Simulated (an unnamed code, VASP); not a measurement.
One calculation of KF, two programs

The input INCAR:

```
ALGO     = Normal         # electronic algorithm
EDIFF    = 1E-6           # SCF threshold, eV
ENCUT    = 520            # plane-wave cutoff, eV
GGA      = PE             # functional
ISIF     = 2              # what is computed and relaxed
ISMEAR   = 0              # smearing method
LASPH    = T              # aspherical terms in the spheres
LCHARG   = F              # write CHGCAR
LREAL    = F              # projectors in reciprocal space
LWAVE    = F              # write WAVECAR
NBANDS   = 15             # bands
NELM     = 60             # most SCF steps
PREC     = Accurate       # precision mode
SIGMA    = 0.05           # smearing width, eV
```

The input KPOINTS:

```
k-points
0
Gamma
  8 8 8
```

File POSCAR:

```
KF
1.0
    0.0000000000      2.7105354767      3.1171157982
    2.7579698475      0.0000000000      3.1171157982
    2.7579698475      2.7105354767      0.0000000000
K F
1 1
Direct
    0.0000000000      0.0000000000      0.0000000000
    0.5000000000      0.5000000000      0.5000000000
```

Input for the unnamed code:

```yaml
crystal:
  lattice:
    - [0.0, 2.7105354767, 3.1171157982]
    - [2.7579698475, 0.0, 3.1171157982]
    - [2.7579698475, 2.7105354767, 0.0]
  atoms:
    - { symbol: K, position: [0.0, 0.0, 0.0] }
    - { symbol: F, position: [0.5, 0.5, 0.5] }
basis:
  ecutwfc: 520.0
kpoints:
  mp_grid: { grid: [8, 8, 8] }
hamiltonian:
  xc: pbe
scf:
  occupations: { method: gaussian, width: 0.05 }
output:
  forces: true
  stress: true
  eigenvalues: true
```

Change from the starting cell: normal strain along x +0.0175, normal strain along z +0.1500.

Alike in both runs: task single point; functional PBE; k mesh 8 × 8 × 8; occupations gaussian, width 0.05 eV; no spin polarisation.

```csv
,VASP,unnamed code
version,VASP 6.6.1,unnamed code
potentials or method,"VASP PAW PBE potentials, release 64 (K_sv, F)","scalar-relativistic, plane waves, PAW"
plane-wave cutoff (eV),520,520
valence electrons in the cell,16,16
```

```csv
,VASP,unnamed code,unnamed code less VASP
gap on the k mesh at the Fermi level (eV),5.18,5.19,+0.013
least direct gap on the mesh (eV),5.18,5.19,+0.013
pressure (GPa),-2.5,-2.4,+0.04
"traceless stress, the component that is largest in VASP (GPa)",-0.94,-0.87,+0.074
```

With one functional, cell and mesh, what is left measures potentials, basis and numerics.

Time and hardware:

|  | unnamed code | VASP |
| --- | --- | --- |
| wall time | 2.2 s | not given |
| run on | 1 thread | 1 core |
| processor | Intel Xeon 6975P-C (Granite Rapids) | Intel Xeon Platinum 8259CL (Skylake/Cascade Lake) |
| launch command | `dft run input.yaml --threads 1 --pin off --max-ram 2048MiB --backend cpu --events-out ev --progress --plain --runs-dir out` | `mpirun -np 1 vasp_std > vasp.out` |

Each run was timed once on a shared host, so it is rough. A time includes anything else that the run computed. The unnamed code was a development build. These times show the scale of the cost.
